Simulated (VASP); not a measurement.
A run of VASP 6.6.1:

The input POSCAR:

```
Ge
1.0
    0.0000000000      2.7711609388      2.7711609388
    2.7711609388      0.0000000000      2.7711609388
    2.7711609388      2.7711609388      0.0000000000
Ge
2
Direct
    0.7500000000      0.7500000000      0.7500000000
    0.5000000000      0.5000000000      0.5000000000
```

File INCAR.step1:

```
SYSTEM = Ge
PREC     = Accurate       ! precision mode
ENCUT    = 520            ! plane-wave cutoff, eV
EDIFF    = 1E-5           ! SCF threshold, eV
ISMEAR   = -1             ! smearing method
SIGMA    = 0.05           ! smearing width, eV
LREAL    = .FALSE.        ! projectors in reciprocal space
LASPH    = .TRUE.         ! aspherical terms in the spheres
NELM     = 80             ! most SCF steps
ALGO     = Normal         ! electronic algorithm
ISIF     = 2              ! what is computed and relaxed
LWAVE    = .TRUE.         ! write WAVECAR
NBANDS   = 21             ! bands
GGA      = PE             ! functional
```

INCAR.step2

```
SYSTEM = Ge
PREC     = Accurate       ! precision mode
ENCUT    = 520            ! plane-wave cutoff, eV
EDIFF    = 1E-7           ! SCF threshold, eV
ISMEAR   = -1             ! smearing method
SIGMA    = 0.05           ! smearing width, eV
LREAL    = .FALSE.        ! projectors in reciprocal space
LASPH    = .TRUE.         ! aspherical terms in the spheres
NELM     = 80             ! most SCF steps
ALGO     = Normal         ! electronic algorithm
ISIF     = 2              ! what is computed and relaxed
LWAVE    = .FALSE.        ! write WAVECAR
LCHARG   = .TRUE.         ! write CHGCAR
GGA      = PE             ! functional
LHFCALC  = .TRUE.         ! exact exchange
HFSCREEN = 0.2079         ! screening, 1/A
PRECFOCK = Normal       
LELF     = .TRUE.         ! ELF
LVHAR    = .TRUE.       
NBANDS   = 21             ! bands
ISTART   = 1
```

The input KPOINTS:

```
Automatic mesh
0
G
  4 4 4
  0 0 0
```

Potentials or basis: VASP PAW PBE potentials, release 64 (Ge_d).

Run with:

```bash
$ cat potpaw_PBE.64/Ge_d/POTCAR > POTCAR
$ cp INCAR.step1 INCAR
$ mpirun -np 1 vasp_std > vasp.out
$ cp INCAR.step2 INCAR
$ mpirun -np 1 vasp_std > vasp.out
```

Hardware: 1 thread of Intel(R) Xeon(R) Platinum 8559C (Emerald Rapids), on a shared host.

Estimate the wall time of this run.

Run time: 11 min on 1 thread of Intel(R) Xeon(R) Platinum 8559C (Emerald Rapids) (shared host), peak memory 0.27 GiB. Counts: k points 8.
